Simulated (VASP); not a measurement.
# SiSn2Ge3 (P6/mmm) in VASP: notebook

SiSn2Ge3 is run at these levels: PBE; tasks: single point.

Everything below comes from runs of VASP 6.6.1. Logs are shortened: lines on timing, memory, paths and dates and some standing lists are left out, and cuts for length are marked.

**1. The cell of the first run**

The structure is hexagonal, space group P6/mmm (No. 191). The conventional cell has a = 6.554 Å, b = 6.554 Å, c = 3.473 Å, α = 90.00°, β = 90.00°, γ = 120.00°. Within 4.6 Å of Si (site symmetry 6/mmm) lie 2 Si at 3.47 Å and 12 Ge at 3.71 Å and 6 Sn at 3.78 Å. Within 3.5 Å of Sn (site symmetry -6m2) lie 6 Ge at 2.57 Å and 2 Sn at 3.47 Å. Within 3.5 Å of Ge (site symmetry mmm) lie 4 Sn at 2.57 Å and 6 Ge at 3.28 to 3.47 Å.

The cell was generated, and may not be a known phase.

**2. Single point, PBE**

The input, INCAR:

```
SYSTEM = SiSn2Ge3
PREC = Accurate ; ENCUT = 520
EDIFF = 1E-7 ; ISMEAR = 0
SIGMA = 0.1 ; LREAL = .FALSE.
LASPH = .TRUE. ; NELM = 80
ALGO = Normal ; ISIF = 2
LWAVE = .FALSE. ; LCHARG = .FALSE.
GGA = PE ; NBANDS = 46
```

The input, KPOINTS:

```
regular mesh
0
G
  3 3 6
  0 0 0
```

The input, POSCAR:

```
SiSn2Ge3
1.0
    6.5537738900      0.0000000000      0.0000000000
   -3.2768869400      5.6757346800      0.0000000000
    0.0000000000      0.0000000000      3.4733470200
Si Sn Ge
1 2 3
Direct
    0.0000000000      0.0000000000      0.0000000000
    0.6666666700      0.3333333300      0.0000000000
    0.3333333300      0.6666666700      0.0000000000
    0.0000000000      0.5000000000      0.5000000000
    0.5000000000      0.0000000000      0.5000000000
    0.5000000000      0.5000000000      0.5000000000
```

Potentials or basis: VASP PAW PBE potentials, release 64 (Si, Sn_d, Ge_d).

The run is started by

```console
cat potpaw_PBE.64/Si/POTCAR potpaw_PBE.64/Sn_d/POTCAR potpaw_PBE.64/Ge_d/POTCAR > POTCAR
mpirun -np 1 vasp_std > vasp.out
```

OUTCAR:

```text
SYSTEM = SiSn2Ge3
   PREC = Accurate
   ENCUT = 520
   EDIFF = 1E-7
   ISMEAR = 0
   LREAL = .FALSE.
   LASPH = .TRUE.
   NELM = 80
   ISIF = 2
   GGA = PE

 ion  position               nearest neighbor table
   1  0.000  0.000  0.000-
   2  0.667  0.333  0.000-   5 2.57   5 2.57   4 2.57   4 2.57   6 2.57   6 2.57
   3  0.333  0.667  0.000-   5 2.57   5 2.57   4 2.57   4 2.57   6 2.57   6 2.57
   4  0.000  0.500  0.500-   2 2.57   3 2.57   2 2.57   3 2.57
   5  0.500  0.000  0.500-   2 2.57   3 2.57   2 2.57   3 2.57
   6  0.500  0.500  0.500-   2 2.57   3 2.57   2 2.57   3 2.57

  LATTYP: Found a hexagonal cell.
 ALAT       =     6.5537738900
 C/A-ratio  =     0.5299766331

  Lattice vectors:

 A1 = (   6.5537738900,   0.0000000000,   0.0000000000)
 A2 = (  -3.2768869400,   5.6757346800,   0.0000000000)
 A3 = (   0.0000000000,   0.0000000000,   3.4733470200)

Analysis of symmetry for initial positions (statically):
=====================================================================
 Subroutine PRICEL returns:
 Original cell was already a primitive cell.

 Routine SETGRP: Setting up the symmetry group for a
 hexagonal supercell.

 Subroutine GETGRP returns: Found 24 space group operations
 (whereof 24 operations were pure point group operations)
 out of a pool of 24 trial point group operations.

The static configuration has the point symmetry D_6h.

Analysis of symmetry for dynamics (positions and initial velocities):
=====================================================================
 Subroutine PRICEL returns:
 Original cell was already a primitive cell.

 Routine SETGRP: Setting up the symmetry group for a
 hexagonal supercell.

 Subroutine GETGRP returns: Found 24 space group operations
 (whereof 24 operations were pure point group operations)
 out of a pool of 24 trial point group operations.

The dynamic configuration has the point symmetry D_6h.

 Subroutine INISYM returns: Found 24 space group operations
 (whereof 24 operations are pure point group operations),
 and found     1 'primitive' translations

----------------------------------------------------------------------------------------

                                     Primitive cell

  volume of cell :     129.1998

  direct lattice vectors                    reciprocal lattice vectors
     6.553773890  0.000000000  0.000000000     0.152583842  0.088094322  0.000000000
    -3.276886940  5.675734680  0.000000000     0.000000000  0.176188645  0.000000000
     0.000000000  0.000000000  3.473347020     0.000000000  0.000000000  0.287906735

  length of vectors
     6.553773890  6.553773888  3.473347020     0.176188644  0.176188645  0.287906735

  position of ions in fractional coordinates (direct lattice)
     0.000000000  0.000000000  0.000000000
     0.666666670  0.333333330  0.000000000
     0.333333330  0.666666670  0.000000000
     0.000000000  0.500000000  0.500000000
     0.500000000  0.000000000  0.500000000
     0.500000000  0.500000000  0.500000000

  ion indices of the primitive-cell ions
   primitive index   ion index
                 1           1
                 2           2
                 3           3
                 4           4
                 5           5
                 6           6

----------------------------------------------------------------------------------------

 KPOINTS: regular mesh

Automatic generation of k-mesh.
 Grid dimensions read from file:
 generate k-points for:    3    3    6

 Generating k-lattice:

  Cartesian coordinates                     Fractional coordinates (reciprocal lattice)
     0.050861281  0.029364774  0.000000000     0.333333333  0.000000000  0.000000000
     0.000000000  0.058729548  0.000000000     0.000000000  0.333333333  0.000000000
     0.000000000  0.000000000  0.047984456     0.000000000  0.000000000  0.166666667

  Length of vectors
     0.058729548  0.058729548  0.047984456

  Shift w.r.t. Gamma in fractional coordinates (k-lattice)
     0.000000000  0.000000000  0.000000000

 Subroutine IBZKPT returns following result:
 ===========================================

 Found     12 irreducible k-points:

 Following reciprocal coordinates:
            Coordinates               Weight
  0.000000  0.000000  0.000000      1.000000
  0.333333  0.000000  0.000000      6.000000
  0.333333  0.333333  0.000000      2.000000
  0.000000  0.000000  0.166667      2.000000
  0.333333  0.000000  0.166667     12.000000
  0.333333  0.333333  0.166667      4.000000
  0.000000  0.000000  0.333333      2.000000
  0.333333  0.000000  0.333333     12.000000
  0.333333  0.333333  0.333333      4.000000
  0.000000  0.000000  0.500000      1.000000
  0.333333  0.000000  0.500000      6.000000
  0.333333  0.333333  0.500000      2.000000
   k-points           NKPTS =     12   k-points in BZ     NKDIM =     12   number of bands    NBANDS=     46
   number of dos      NEDOS =    301   number of ions     NIONS =      6
   total plane-waves  NPLWV =  70000
   dimension x,y,z NGX =    50 NGY =   50 NGZ =   28
   dimension x,y,z NGXF=   100 NGYF=  100 NGZF=   56
   ions per type =               1   2   3
   NGX,Y,Z   is equivalent  to a cutoff of  12.68, 12.68, 13.40 a.u.
   NGXF,Y,Z  is equivalent  to a cutoff of  25.37, 25.37, 26.80 a.u.
 SYSTEM =  SiSn2Ge3
   PREC   = accura    normal or accurate (medium, high low for compatibility)
   ISTART =      0    job   : 0-new  1-cont  2-samecut
   ICHARG =      2    charge: 1-file 2-atom 10-const
   ISPIN  =      1    spin polarized calculation?
   LNONCOLLINEAR =      F non collinear calculations
   LSORBIT =      F    spin-orbit coupling
   LASPH  =      T    aspherical Exc in radial PAW
   ENCUT  =  520.0 eV  38.22 Ry    6.18 a.u.  12.19 12.19  6.46*2*pi/ulx,y,z
   NELM   =     80;   NELMIN=  2; NELMDL= -5     # of ELM steps
   EDIFF  = 0.1E-06   stopping-criterion for ELM
   LREAL  =      F    real-space projection
   EDIFFG = 0.1E-05   stopping-criterion for IOM
   NSW    =      0    number of steps for IOM
   IBRION =     -1    ionic relax: 0-MD 1-quasi-New 2-CG
   NFREE  =      0    steps in history (QN), initial steepest desc. (CG)
   ISIF   =      2    stress and relaxation
   ISYM   =      2    0-nonsym 1-usesym 2-fastsym
   POTIM  = 0.5000    time-step for ionic-motion
   TEBEG  =    0.0;   TEEND  =   0.0 temperature during run
   PSTRESS=    0.0 pullay stress
   NELECT =      74.0000    total number of electrons
   NUPDOWN=      -1.0000    fix difference up-down
   EMIN   =  10.00;   EMAX   =-10.00  energy-range for DOS
   EFERMI =   0.00;   METHOD = LEGACY
   ISMEAR =     0;   SIGMA  =   0.10  broadening in eV -4-tet -1-fermi 0-gaus
   EFERMI_NEDOS =   21; number of points for ismear=-14 and -15
   IALGO  =     38    algorithm
   IMIX   =      4    mixing-type and parameters
     AMIX     =   0.40;   BMIX     =  1.00
     AMIX_MAG =   1.60;   BMIX_MAG =  1.00
  volume/ion in A,a.u.               =      21.53       145.31
  Fermi-wavevector in a.u.,A,eV,Ry     =   1.359559  2.569195 25.149030  1.848402
  Thomas-Fermi vector in A             =   2.486297
   LORBIT       =      0    0 simple, 1 ext, 2 COOP (PROOUT), +10 PAW based schemes
   GGA     = PE    functional components
   LHFCALC =     F    Hartree Fock is set to
   AEXX    =    0.0000 exact exchange contribution
   IVDW    =     0    specifies the selected vdW correction
   LEPSILON=     F    determine dielectric tensor
   LRPA    =     F    only Hartree local field effects (RPA)
 non-spin polarized calculation
 Gauss-broadening in eV      SIGMA  =   0.10
  energy-cutoff  :      520.00
  volume of cell :      129.20
 maximum number of plane-waves:      3504
 NGX is ok and might be reduce to    50

 number of electron      73.9999991 magnetization

 Free energy of the ion-electron system (eV)
  ---------------------------------------------------
  ext. energy  EPLUGINS =         0.00000000
  ---------------------------------------------------
  free energy    TOTEN  =       -19.72190129 eV

  energy without entropy =      -19.69298660  energy(sigma->0) =      -19.70744395

 E-fermi :   7.2472     XC(G=0): -10.5708

 val. band max:        7.2216335420   @ k =   0.3333   0.0000   0.3333
 cond. band min:       7.2489373916   @ k =   0.3333   0.0000   0.1667
 fundamental gap:      0.0273038496
 Fermi energy:         7.2471829242

 k-point     1 :       0.0000    0.0000    0.0000
  band No.  band energies     occupation
      1     -17.5601      2.00000
      2     -17.5520      2.00000
      3     -17.5520      2.00000
      4     -17.5218      2.00000
      5     -17.5218      2.00000
      6     -17.5198      2.00000
[... 38 lines left out ...]
     45      11.3642      0.00000
     46      11.4065      0.00000

 k-point     2 :       0.3333    0.0000    0.0000
  band No.  band energies     occupation
      1     -17.5504      2.00000
      2     -17.5470      2.00000
      3     -17.5443      2.00000
      4     -17.5265      2.00000
      5     -17.5211      2.00000
      6     -17.5189      2.00000
[... 38 lines left out ...]
     45      12.3004      0.00000
     46      12.6013      0.00000

 k-point     3 :       0.3333    0.3333    0.0000
  band No.  band energies     occupation
      1     -17.5490      2.00000
      2     -17.5354      2.00000
      3     -17.5354      2.00000
      4     -17.5316      2.00000
      5     -17.5316      2.00000
      6     -17.5165      2.00000
[... 38 lines left out ...]
     45      14.3432      0.00000
     46      14.3850      0.00000

 k-point     4 :       0.0000    0.0000    0.1667
  band No.  band energies     occupation
      1     -17.5539      2.00000
      2     -17.5446      2.00000
      3     -17.5446      2.00000
      4     -17.5269      2.00000
      5     -17.5212      2.00000
      6     -17.5212      2.00000
[... 38 lines left out ...]
     45      12.5245      0.00000
     46      13.0459      0.00000

 k-point     5 :       0.3333    0.0000    0.1667
  band No.  band energies     occupation
      1     -17.5497      2.00000
      2     -17.5446      2.00000
      3     -17.5350      2.00000
      4     -17.5348      2.00000
      5     -17.5185      2.00000
      6     -17.5173      2.00000
[... 38 lines left out ...]
     45      13.1728      0.00000
     46      13.3507      0.00000

 k-point     6 :       0.3333    0.3333    0.1667
  band No.  band energies     occupation
      1     -17.5453      2.00000
      2     -17.5422      2.00000
      3     -17.5422      2.00000
      4     -17.5245      2.00000
      5     -17.5245      2.00000
      6     -17.5174      2.00000
[... 38 lines left out ...]
     45      12.7666      0.00000
     46      14.0524      0.00000

 k-point     7 :       0.0000    0.0000    0.3333
  band No.  band energies     occupation
      1     -17.5427      2.00000
      2     -17.5408      2.00000
      3     -17.5302      2.00000
      4     -17.5302      2.00000
      5     -17.5298      2.00000
      6     -17.5298      2.00000
[... 38 lines left out ...]
     45      12.1065      0.00000
     46      13.5345      0.00000

 k-point     8 :       0.3333    0.0000    0.3333
  band No.  band energies     occupation
      1     -17.5441      2.00000
      2     -17.5410      2.00000
      3     -17.5316      2.00000
      4     -17.5275      2.00000
      5     -17.5237      2.00000
      6     -17.5228      2.00000
[... 38 lines left out ...]
     45      12.3297      0.00000
     46      12.9331      0.00000

 k-point     9 :       0.3333    0.3333    0.3333
  band No.  band energies     occupation
      1     -17.5420      2.00000
      2     -17.5420      2.00000
      3     -17.5340      2.00000
      4     -17.5237      2.00000
      5     -17.5237      2.00000
      6     -17.5205      2.00000
[... 38 lines left out ...]
     45      12.5945      0.00000
     46      12.5945      0.00000

 k-point    10 :       0.0000    0.0000    0.5000
  band No.  band energies     occupation
      1     -17.5476      2.00000
      2     -17.5374      2.00000
      3     -17.5344      2.00000
      4     -17.5344      2.00000
      5     -17.5235      2.00000
      6     -17.5235      2.00000
[... 38 lines left out ...]
     45      11.5522      0.00000
     46      13.7278      0.00000

 k-point    11 :       0.3333    0.0000    0.5000
  band No.  band energies     occupation
      1     -17.5425      2.00000
      2     -17.5357      2.00000
      3     -17.5288      2.00000
      4     -17.5286      2.00000
      5     -17.5267      2.00000
      6     -17.5234      2.00000
[... 38 lines left out ...]
     45      12.6270      0.00000
     46      12.7800      0.00000

 k-point    12 :       0.3333    0.3333    0.5000
  band No.  band energies     occupation
      1     -17.5355      2.00000
      2     -17.5355      2.00000
      3     -17.5298      2.00000
      4     -17.5298      2.00000
      5     -17.5234      2.00000
      6     -17.5222      2.00000
[... 38 lines left out ...]
     45      11.7116      0.00000
     46      12.3112      0.00000

------------------------ aborting loop because EDIFF is reached ----------------------------------------

  FORCE on cell =-STRESS in cart. coord.  units (eV):
  Direction    XX          YY          ZZ          XY          YZ          ZX
  --------------------------------------------------------------------------------------
  -------------------------------------------------------------------------------------
  Total       11.7470785     11.7470785     24.3757635      0.0000000      0.0000000      0.0000000
  in kB      145.6728907    145.6728907    302.2783857      0.0000001      0.0000000      0.0000000
  external PRESSURE =     197.8747224 kB  Pullay stress =       0.0000000 kB

 VOLUME and BASIS-vectors are now :
 -----------------------------------------------------------------------------
  energy-cutoff  :      520.00
  volume of cell :      129.20
      direct lattice vectors                 reciprocal lattice vectors
     6.553773890  0.000000000  0.000000000     0.152583842  0.088094322  0.000000000
    -3.276886940  5.675734680  0.000000000     0.000000000  0.176188645  0.000000000
     0.000000000  0.000000000  3.473347020     0.000000000  0.000000000  0.287906735

 POSITION                                       TOTAL-FORCE (eV/Angst)
 -----------------------------------------------------------------------------------
      0.00000      0.00000      0.00000        -0.000000     -0.000000      0.000000
      3.27689      1.89191      0.00000         0.000000      0.000000      0.000000
     -0.00000      3.78382      0.00000        -0.000000      0.000000      0.000000
     -1.63844      2.83787      1.73667         0.000000     -0.000000      0.000000
      3.27689      0.00000      1.73667         0.000000     -0.000000      0.000000
      1.63844      2.83787      1.73667         0.000000     -0.000000      0.000000
 -----------------------------------------------------------------------------------
    total drift:                               -0.000000      0.000000      0.000000

  FREE ENERGIE OF THE ION-ELECTRON SYSTEM (eV)
  ---------------------------------------------------
  free  energy   TOTEN  =       -19.7219012899 eV

  energy  without entropy=      -19.6929866025  energy(sigma->0) =      -19.70744395
```

Wall time 45 s (1 thread of Intel Xeon 6975P-C (Granite Rapids), shared host); peak memory 0.27 GiB.

Results:

* Free energy: -19.7219 eV
* Pressure: 19.8 GPa
* Band gap on the k mesh: zero (bands 37 and 38 overlap by 3.53 eV)

Levels at points of the mesh, in eV from the Fermi level:
```csv
k point,band 33,band 34,band 35,band 36,band 37,band 38,band 39,band 40,band 41,band 42
"(0.00, 0.00, 0.00)",-1.61,0.13,0.13,0.44,2.30,2.54,2.54,2.81,3.48,3.59
"(0.00, 0.00, 0.50)",-4.73,-4.73,-1.77,-1.77,-1.63,-1.23,-1.23,3.20,3.20,3.28
```

Caveat: the k points lie up to 0.37 Å⁻¹ apart, too coarse for converged energies and pressures of a metal; spin-orbit coupling is left out, which moves the levels of the heavy elements.

**3. Single point, PBE**

This run uses another cell than the first one, of 23.42 Å³/atom.

The input, INCAR:

```
SYSTEM = SiSn2Ge3
PREC = Accurate
ENCUT = 520
EDIFF = 1E-6
ISMEAR = 0
SIGMA = 0.1
LREAL = .False.
LASPH = .True.
NELM = 80
ALGO = Normal
ISIF = 2
LWAVE = .False.
LCHARG = .False.
GGA = PE
NBANDS = 46
```

The input, KPOINTS:

```
regular mesh
0
Gamma
  3 3 6
  0 0 0
```

The input, POSCAR:

```
SiSn2Ge3
1.0
    5.5730939980     -0.0000000025      0.0000000000
   -2.7865469969      4.8264409812      0.0000000000
    0.0000000000      0.0000000000      5.2244699453
Si Sn Ge
1 2 3
Direct
    0.0000000000      0.0000000000      0.0000000000
    0.6666666667      0.3333333333      0.0000000000
    0.3333333333      0.6666666667      0.0000000000
    0.0000000000      0.5000000000      0.5000000000
    0.5000000000      0.0000000000      0.5000000000
    0.5000000000      0.5000000000      0.5000000000
```

Potentials or basis: VASP PAW PBE potentials, release 64 (Si, Sn_d, Ge_d).

The run is started by

```console
cat potpaw_PBE.64/Si/POTCAR potpaw_PBE.64/Sn_d/POTCAR potpaw_PBE.64/Ge_d/POTCAR > POTCAR
mpirun -np 1 vasp_std > vasp.out
```

Wall time 39 s (1 thread of Intel Xeon 6975P-C (Granite Rapids), shared host); peak memory 0.28 GiB.

Results (log left out):

```yaml
Free_energy: -23.6839 eV
Pressure: 0.3 GPa
Band_gap_on_the_k_mesh: zero (bands 37 and 38 overlap by 2.26 eV)
```

Stress tensor (GPa, compression positive):
```
0.31 0.00 0.00
0.00 0.31 0.00
0.00 0.00 0.18
```

Levels at points of the mesh, in eV from the Fermi level:
```tsv
k point	band 35	band 36	band 37	band 38	band 39	band 40
(0.00, 0.00, 0.00)	-1.63	-0.39	-0.39	0.29	0.29	0.71
(0.00, 0.00, 0.50)	-1.91	-1.91	-1.89	-1.89	-0.28	1.28
```

Caveat: the k points lie up to 0.43 Å⁻¹ apart, too coarse for converged energies and pressures of a metal; spin-orbit coupling is left out, which moves the levels of the heavy elements.

The gap in the log of VASP goes by the Fermi energy; the results here count the filled bands.